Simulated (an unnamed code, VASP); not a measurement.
## One calculation of Mo, two programs

```
Mo
1.0
     3.21660    0.00000    0.00000
     0.00000    3.21660    0.00000
     0.00000    0.00000   24.87025
Mo
4
Direct
  0.00000 0.00000 0.56467
  0.50000 0.50000 0.61637
  0.00000 0.00000 0.68618
  0.50000 0.50000 0.73787
```

Alike in both runs: functional PBE; k mesh 10 × 10 × 1; occupations methfessel-paxton of order 1, width 0.1 eV; no spin polarisation.

The unnamed code relaxed the structure, and its values are those at the end. VASP's run is a single point on that final structure, the one shown.

```csv
,VASP,unnamed code
version,VASP 6.6.1,unnamed code
potentials or method,"VASP PAW PBE potentials, release 64 (Mo_sv)","scalar-relativistic, plane waves, PAW"
plane-wave cutoff (eV),400,420
valence electrons in the cell,56,56
```

```csv
,VASP,unnamed code,unnamed code less VASP
gap on the k mesh at the Fermi level (eV),none,none,-
rms of the force components (eV/Å),0.017,0.001,-0.0166
```

A gap of «none» marks a metal or a gap that the smearing closes. The unnamed code's warnings: xc potential rough in thin density.

Run times:

- unnamed code: 80 s of wall time on 4 threads of an Intel Xeon Platinum 8259CL (Skylake/Cascade Lake), started by `dft run input.yaml --threads 4 --pin off --max-ram 10240MiB --backend cpu --events-out ev --progress --plain --runs-dir out`.

Each time is that of a single run on a host shared with other jobs, which can slow it. The unnamed code's time covers its whole relaxation, of 7 steps. The unnamed code was a development build.
